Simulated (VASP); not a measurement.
**Mg: single point with PBEsol**

Crystal: Mg.

```xyz
2
Lattice="3.1887 0.0000 0.0000 -1.5943 2.7615 0.0000 0.0000 0.0000 5.1203" Properties=species:S:1:pos:R:3 pbc="T T T"
Mg    0.0000    1.8410    1.2801
Mg    1.5943    0.9205    3.8402
```

```json
{
  "Program": "VASP 6.6.1",
  "Task": "single point",
  "Functional": "PBEsol",
  "Potentials or basis": "VASP PAW PBE potentials, release 64 (Mg)",
  "Cutoff": "600 eV",
  "k mesh": "12 × 12 × 8",
  "Occupations": "fermi-dirac, width 0.15 eV",
  "Spin": "no spin polarisation"
}
```

```yaml
Pressure: 0.0 GPa
Band_gap_on_the_k_mesh: zero (bands 2 and 3 overlap by 2.11 eV)
```

Levels at points of the mesh, in eV from the Fermi level:
| k point | band 1 | band 2 | band 3 | band 4 | band 5 |
| --- | --- | --- | --- | --- | --- |
| (0.00, 0.00, 0.00) | -6.99 | -1.64 | -1.11 | 10.93 | 10.93 |
| (0.50, 0.00, 0.00) | -2.18 | -2.16 | 2.72 | 3.07 | 3.43 |
| (0.00, 0.00, 0.50) | -5.56 | -5.56 | 5.28 | 5.28 | 11.70 |
| (0.50, 0.00, 0.50) | -1.11 | -1.11 | -0.44 | -0.44 | 8.07 |

Wall time 22 s on 1 thread of Intel Xeon 8481C, on a shared host, peak memory 0.2 GiB.

Caveat: the PAW data sets were made with another functional, which shifts forces and pressure a little.
